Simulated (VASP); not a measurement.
## CdTe: single point with PBE

The system is CdTe.

```
CELL_PARAMETERS angstrom
0.00000 3.23078 3.25994
3.23078 0.00000 3.25994
3.23078 3.23078 0.00000
ATOMIC_POSITIONS crystal
Cd 0.00000 0.00000 0.00000
Te 0.25000 0.25000 0.25000
```

```json
{
 "Program": "VASP 6.6.1",
 "Task": "single point",
 "Functional": "PBE",
 "Potentials or basis": "VASP PAW PBE potentials, release 64 (Cd, Te)",
 "Cutoff": "500 eV",
 "k mesh": "9 × 9 × 9",
 "Occupations": "gaussian, width 0.03 eV",
 "Spin": "non-collinear spin, zero start, spin-orbit coupling",
 "Starting moments": "[[0.0, 0.0, 0.0], [0.0, 0.0, 0.0]] μB",
 "Dipole correction": "no",
 "Further INCAR settings": "ALGO = Normal; EDIFF = 1e-06; NBANDS = 30"
}
```

- Pressure: 2.7 GPa
- Net moment: 0.00 μB per cell
- Valence electrons inside the program's atomic spheres: Cd 10.32; Te 3.43

Stress tensor (GPa, compression positive):
```
2.78 0.00 0.00
0.00 2.78 0.00
0.00 0.00 2.65
```

Moments on the atoms (μB; x, y, z):
```
Cd  0.00 0.00 0.00
Te  0.00 0.00 0.00
```

Run time: 16 min on 1 thread of Intel Xeon 8259CL, on a shared host, peak memory 0.6 GiB.
